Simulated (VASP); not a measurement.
# As (Fd-3m) in VASP: single point with PBEsol

Aim: the single point of As with PBEsol.

All numbers are computed with VASP 6.6.1; they aren't measurements. Logs are shortened: lines on timing, memory, paths and dates and some standing lists are left out, and cuts for length are marked.

## Step 1: The cell of the first run

It takes space group Fd-3m (No. 227, cubic). Conventional cell: a = 5.653 Å, b = 5.653 Å, c = 5.653 Å, α = 90.00°, β = 90.00°, γ = 90.00°. As (site symmetry -43m) has 4 As at 2.45 Å within 3.2 Å.

This isn't the form of As at room conditions, which is rhombohedral.

## Step 2: Single point, PBEsol

Input file INCAR:

```
SYSTEM = As
  ALGO = Normal
  EDIFF = 1E-6
  ENCUT = 500
  GGA = PS
  GGA_COMPAT = .False.
  ISIF = 2
  ISMEAR = 0
  LASPH = .True.
  LCHARG = .False.
  LREAL = .False.
  LWAVE = .False.
  NBANDS = 12
  NELM = 120
  PREC = Accurate
  SIGMA = 0.1
```

Input file KPOINTS:

```
k-points
0
Gamma
  6 6 6
  0 0 0
```

Input file POSCAR:

```
As
1.0
    0.0000000000      2.8264095920      2.8264095920
    2.8264095920      0.0000000000      2.8264095920
    2.8264095920      2.8264095920      0.0000000000
As
2
Direct
    0.5000000000      0.5000000000      0.5000000000
    0.7500000000      0.7500000000      0.7500000000
```

Potentials or basis: VASP PAW PBE potentials, release 64 (As).

Run with:

```
$ cat potpaw_PBE.64/As/POTCAR > POTCAR
$ mpirun -np 1 vasp_std > vasp.out
```

OUTCAR:

```text
SYSTEM = As
   EDIFF = 1E-6
   ENCUT = 500
   GGA = PS
   ISIF = 2
   ISMEAR = 0
   LASPH = .True.
   LREAL = .False.
   NELM = 120
   PREC = Accurate

 ion  position               nearest neighbor table
   1  0.500  0.500  0.500-   2 2.45   2 2.45   2 2.45   2 2.45
   2  0.750  0.750  0.750-   1 2.45   1 2.45   1 2.45   1 2.45

  LATTYP: Found a face centered cubic cell.
 ALAT       =     5.6528191840

  Lattice vectors:

 A1 = (   0.0000000000,   2.8264095920,   2.8264095920)
 A2 = (   2.8264095920,   0.0000000000,   2.8264095920)
 A3 = (   2.8264095920,   2.8264095920,   0.0000000000)

Analysis of symmetry for initial positions (statically):
=====================================================================
 Subroutine PRICEL returns:
 Original cell was already a primitive cell.

 Routine SETGRP: Setting up the symmetry group for a
 face centered cubic supercell.

 Subroutine GETGRP returns: Found 48 space group operations
 (whereof 24 operations were pure point group operations)
 out of a pool of 48 trial point group operations.

The static configuration has the point symmetry T_d .
 The point group associated with its full space group is O_h .

Analysis of symmetry for dynamics (positions and initial velocities):
=====================================================================
 Subroutine PRICEL returns:
 Original cell was already a primitive cell.

 Routine SETGRP: Setting up the symmetry group for a
 face centered cubic supercell.

 Subroutine GETGRP returns: Found 48 space group operations
 (whereof 24 operations were pure point group operations)
 out of a pool of 48 trial point group operations.

The dynamic configuration has the point symmetry T_d .
 The point group associated with its full space group is O_h .

 Subroutine INISYM returns: Found 48 space group operations
 (whereof 24 operations are pure point group operations),
 and found     1 'primitive' translations

----------------------------------------------------------------------------------------

                                     Primitive cell

  volume of cell :      45.1581

  direct lattice vectors                    reciprocal lattice vectors
     0.000000000  2.826409592  2.826409592    -0.176902881  0.176902881  0.176902881
     2.826409592  0.000000000  2.826409592     0.176902881 -0.176902881  0.176902881
     2.826409592  2.826409592  0.000000000     0.176902881  0.176902881 -0.176902881

  length of vectors
     3.997146778  3.997146778  3.997146778     0.306404778  0.306404778  0.306404778

  position of ions in fractional coordinates (direct lattice)
     0.500000000  0.500000000  0.500000000
     0.750000000  0.750000000  0.750000000

  ion indices of the primitive-cell ions
   primitive index   ion index
                 1           1
                 2           2

----------------------------------------------------------------------------------------

 KPOINTS: k-points

Automatic generation of k-mesh.
 Grid dimensions read from file:
 generate k-points for:    6    6    6

 Generating k-lattice:

  Cartesian coordinates                     Fractional coordinates (reciprocal lattice)
    -0.029483814  0.029483814  0.029483814     0.166666667  0.000000000  0.000000000
     0.029483814 -0.029483814  0.029483814     0.000000000  0.166666667  0.000000000
     0.029483814  0.029483814 -0.029483814     0.000000000  0.000000000  0.166666667

  Length of vectors
     0.051067463  0.051067463  0.051067463

  Shift w.r.t. Gamma in fractional coordinates (k-lattice)
     0.000000000  0.000000000  0.000000000

 Subroutine IBZKPT returns following result:
 ===========================================

 Found     16 irreducible k-points:

 Following reciprocal coordinates:
            Coordinates               Weight
  0.000000  0.000000  0.000000      1.000000
  0.166667  0.000000  0.000000      8.000000
  0.333333  0.000000  0.000000      8.000000
  0.500000  0.000000  0.000000      4.000000
  0.166667  0.166667  0.000000      6.000000
  0.333333  0.166667  0.000000     24.000000
[... 8 lines left out ...]
 -0.333333  0.333333  0.166667     24.000000
 -0.333333  0.500000  0.166667     12.000000
   k-points           NKPTS =     16   k-points in BZ     NKDIM =     16   number of bands    NBANDS=     12
   number of dos      NEDOS =    301   number of ions     NIONS =      2
   total plane-waves  NPLWV =  27000
   dimension x,y,z NGX =    30 NGY =   30 NGZ =   30
   dimension x,y,z NGXF=    60 NGYF=   60 NGZF=   60
   ions per type =               2
   NGX,Y,Z   is equivalent  to a cutoff of  12.48, 12.48, 12.48 a.u.
   NGXF,Y,Z  is equivalent  to a cutoff of  24.95, 24.95, 24.95 a.u.
 SYSTEM =  As
   PREC   = accura    normal or accurate (medium, high low for compatibility)
   ISTART =      0    job   : 0-new  1-cont  2-samecut
   ICHARG =      2    charge: 1-file 2-atom 10-const
   ISPIN  =      1    spin polarized calculation?
   LNONCOLLINEAR =      F non collinear calculations
   LSORBIT =      F    spin-orbit coupling
   LASPH  =      T    aspherical Exc in radial PAW
   ENCUT  =  500.0 eV  36.75 Ry    6.06 a.u.   7.29  7.29  7.29*2*pi/ulx,y,z
   NELM   =    120;   NELMIN=  2; NELMDL= -5     # of ELM steps
   EDIFF  = 0.1E-05   stopping-criterion for ELM
   LREAL  =      F    real-space projection
   EDIFFG = 0.1E-04   stopping-criterion for IOM
   NSW    =      0    number of steps for IOM
   IBRION =     -1    ionic relax: 0-MD 1-quasi-New 2-CG
   NFREE  =      0    steps in history (QN), initial steepest desc. (CG)
   ISIF   =      2    stress and relaxation
   ISYM   =      2    0-nonsym 1-usesym 2-fastsym
   POTIM  = 0.5000    time-step for ionic-motion
   TEBEG  =    0.0;   TEEND  =   0.0 temperature during run
   PSTRESS=    0.0 pullay stress
   NELECT =      10.0000    total number of electrons
   NUPDOWN=      -1.0000    fix difference up-down
   EMIN   =  10.00;   EMAX   =-10.00  energy-range for DOS
   EFERMI =   0.00;   METHOD = LEGACY
   ISMEAR =     0;   SIGMA  =   0.10  broadening in eV -4-tet -1-fermi 0-gaus
   EFERMI_NEDOS =   21; number of points for ismear=-14 and -15
   IALGO  =     38    algorithm
   IMIX   =      4    mixing-type and parameters
     AMIX     =   0.40;   BMIX     =  1.00
     AMIX_MAG =   1.60;   BMIX_MAG =  1.00
  volume/ion in A,a.u.               =      22.58       152.37
  Fermi-wavevector in a.u.,A,eV,Ry     =   0.990444  1.871667 13.347022  0.980978
  Thomas-Fermi vector in A             =   2.122114
   LORBIT       =      0    0 simple, 1 ext, 2 COOP (PROOUT), +10 PAW based schemes
   GGA     = PS    functional components
   LHFCALC =     F    Hartree Fock is set to
   AEXX    =    0.0000 exact exchange contribution
   IVDW    =     0    specifies the selected vdW correction
   LEPSILON=     F    determine dielectric tensor
   LRPA    =     F    only Hartree local field effects (RPA)
 non-spin polarized calculation
 Gauss-broadening in eV      SIGMA  =   0.10
  energy-cutoff  :      500.00
  volume of cell :       45.16
 maximum number of plane-waves:      1167
 NGX is ok and might be reduce to    30

 number of electron      10.0000000 magnetization

 Free energy of the ion-electron system (eV)
  ---------------------------------------------------
  ext. energy  EPLUGINS =         0.00000000
  ---------------------------------------------------
  free energy    TOTEN  =        -9.00322307 eV

  energy without entropy =       -8.98818490  energy(sigma->0) =       -8.99570399

 E-fermi :   5.3768     XC(G=0):  -9.7278

 val. band max:        5.3225436971   @ k =  -0.3333   0.3333   0.1667
 cond. band min:       5.4288921118   @ k =   0.0000   0.0000   0.0000
 fundamental gap:      0.1063484147
 Fermi energy:         5.3767580693

 k-point     1 :       0.0000    0.0000    0.0000
  band No.  band energies     occupation
      1     -10.4822      2.00000
      2       0.4383      2.00000
      3       2.3966      2.00000
      4       2.3966      2.00000
      5       2.3966      2.00000
      6       5.4289      0.46095
      7       5.4289      0.46095
      8       5.4289      0.46095
      9       9.8814      0.00000
     10      12.9573      0.00000
     11      12.9573      0.00000
     12      14.8583      0.00000

 k-point     2 :       0.1667    0.0000    0.0000
  band No.  band energies     occupation
      1     -10.1758      2.00000
      2      -1.5311      2.00000
      3       1.9801      2.00000
      4       1.9801      2.00000
      5       2.8717      2.00000
      6       6.0260      0.00000
      7       6.0260      0.00000
      8       6.4688      0.00000
      9      11.1714      0.00000
     10      12.0760      0.00000
     11      12.0760      0.00000
     12      14.0045      0.00000

 k-point     3 :       0.3333    0.0000    0.0000
  band No.  band energies     occupation
      1      -9.3484      2.00000
      2      -4.0279      2.00000
      3       1.4151      2.00000
      4       1.4151      2.00000
      5       2.4745      2.00000
      6       6.6865      0.00000
      7       6.6865      0.00000
      8       9.2026      0.00000
      9      11.6369      0.00000
     10      12.5001      0.00000
     11      12.5001      0.00000
     12      15.1944      0.00000
[... 166 lines left out ...]
 k-point    15 :      -0.3333    0.3333    0.1667
  band No.  band energies     occupation
      1      -7.8343      2.00000
      2      -5.9537      2.00000
      3      -1.0575      2.00000
      4       0.0345      2.00000
      5       5.3225      1.55674
      6       6.6725      0.00000
      7       8.6282      0.00000
      8       8.7952      0.00000
      9      11.1110      0.00000
     10      14.2573      0.00000
     11      14.8080      0.00000
     12      16.1822      0.00000

 k-point    16 :      -0.3333    0.5000    0.1667
  band No.  band energies     occupation
      1      -6.9167      2.00000
      2      -6.9167      2.00000
      3      -0.6776      2.00000
      4      -0.6776      2.00000
      5       5.5221      0.03986
      6       5.5221      0.03986
      7       9.1845      0.00000
      8       9.1845      0.00000
      9      13.3391      0.00000
     10      13.3391      0.00000
     11      15.9672      0.00000
     12      15.9672      0.00000

------------------------ aborting loop because EDIFF is reached ----------------------------------------

  FORCE on cell =-STRESS in cart. coord.  units (eV):
  Direction    XX          YY          ZZ          XY          YZ          ZX
  --------------------------------------------------------------------------------------
  -------------------------------------------------------------------------------------
  Total        4.4058035      4.4058035      4.4058035      0.0000000     -0.0000000     -0.0000000
  in kB      156.3149153    156.3149153    156.3149153      0.0000000     -0.0000000     -0.0000000
  external PRESSURE =     156.3149153 kB  Pullay stress =       0.0000000 kB

 VOLUME and BASIS-vectors are now :
 -----------------------------------------------------------------------------
  energy-cutoff  :      500.00
  volume of cell :       45.16
      direct lattice vectors                 reciprocal lattice vectors
     0.000000000  2.826409592  2.826409592    -0.176902881  0.176902881  0.176902881
     2.826409592  0.000000000  2.826409592     0.176902881 -0.176902881  0.176902881
     2.826409592  2.826409592  0.000000000     0.176902881  0.176902881 -0.176902881

 POSITION                                       TOTAL-FORCE (eV/Angst)
 -----------------------------------------------------------------------------------
      2.82641      2.82641      2.82641        -0.000000     -0.000000     -0.000000
      4.23961      4.23961      4.23961         0.000000      0.000000      0.000000
 -----------------------------------------------------------------------------------
    total drift:                                0.000000     -0.000000     -0.000000

  FREE ENERGIE OF THE ION-ELECTRON SYSTEM (eV)
  ---------------------------------------------------
  free  energy   TOTEN  =        -9.0032230667 eV

  energy  without entropy=       -8.9881849041  energy(sigma->0) =       -8.99570399
```

Run time: 7.1 s. Hardware: 1 thread of Intel Xeon 8481C, shared host; peak memory 0.16 GiB.

What came out:

| Quantity | Value |
| --- | --- |
| Free energy | -9.0032 eV |
| Pressure | 15.6 GPa |
| Band gap on the k mesh | zero (bands 5 and 6 overlap by 1.63 eV) |

Caveat: the cell stands under pressure; the PAW data sets were made with another functional, which shifts forces and pressure a little.

The gap in the log of VASP goes by the Fermi energy; the results here count the filled bands.